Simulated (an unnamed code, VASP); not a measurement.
NbP in VASP and in the unnamed code

Contents of INCAR:

```
  PREC = Accurate
  ENCUT = 500
  EDIFF = 1E-6
  ISMEAR = -1
  SIGMA = 0.0454
  LREAL = F
  LASPH = T
  NELM = 120
  ALGO = Normal
  ISIF = 2
  LWAVE = F
  LCHARG = F
  GGA = PE
  NBANDS = 16
  GGA_COMPAT = F
```

The input KPOINTS:

```
Automatic mesh
0
Gamma
  6 6 6
```

POSCAR

```
NbP
1.0
    0.0000000000      2.5130290000      2.5130290000
    2.5130290000      0.0000000000      2.5130290000
    2.5130290000      2.5130290000      0.0000000000
Nb P
1 1
Direct
    0.0000000000      0.0000000000      0.0000000000
    0.5000000000      0.5000000000      0.5000000000
```

Input for the unnamed code:

```yaml
crystal:
  lattice:
    - [0.0, 2.513029, 2.513029]
    - [2.513029, 0.0, 2.513029]
    - [2.513029, 2.513029, 0.0]
  atoms:
    - { symbol: Nb, position: [0.0, 0.0, 0.0] }
    - { symbol: P, position: [0.5, 0.5, 0.5] }
  symmetry: { tolerance: 0.0003 }
kpoints:
  mp_grid: { grid: [6, 6, 6], shift: [0, 0, 0] }
magnetization:
  spin_polarized: false
scf:
  occupations: { method: fermi_dirac, width: 0.0454 }
hamiltonian:
  pseudopotentials: { kind: paw }
  xc: pbe
basis:
  ecutwfc: 420
output:
  forces: true
  stress: true
  eigenvalues: true
```

Alike in both runs: task single point; functional PBE; k mesh 6 × 6 × 6; occupations fermi-dirac, width 0.0454 eV; no spin polarisation.

|  | VASP | unnamed code |
| --- | --- | --- |
| version | VASP 6.6.1 | unnamed code |
| potentials or method | VASP PAW PBE potentials, release 64 (Nb_sv, P), cutoff 500 eV | PAW plane waves |
| valence electrons in the cell | 18 | 18 |

VASP gave:

- gap on the k mesh at the Fermi level (eV): none
- pressure (GPa): 5.3

Q: Which values does the unnamed code return?

A: gap on the k mesh at the Fermi level (eV): none; pressure (GPa): 5.7.

A gap of «none» marks a metal or a gap that the smearing closes.

The k mesh is coarse, so the values compare programs but aren't converged.
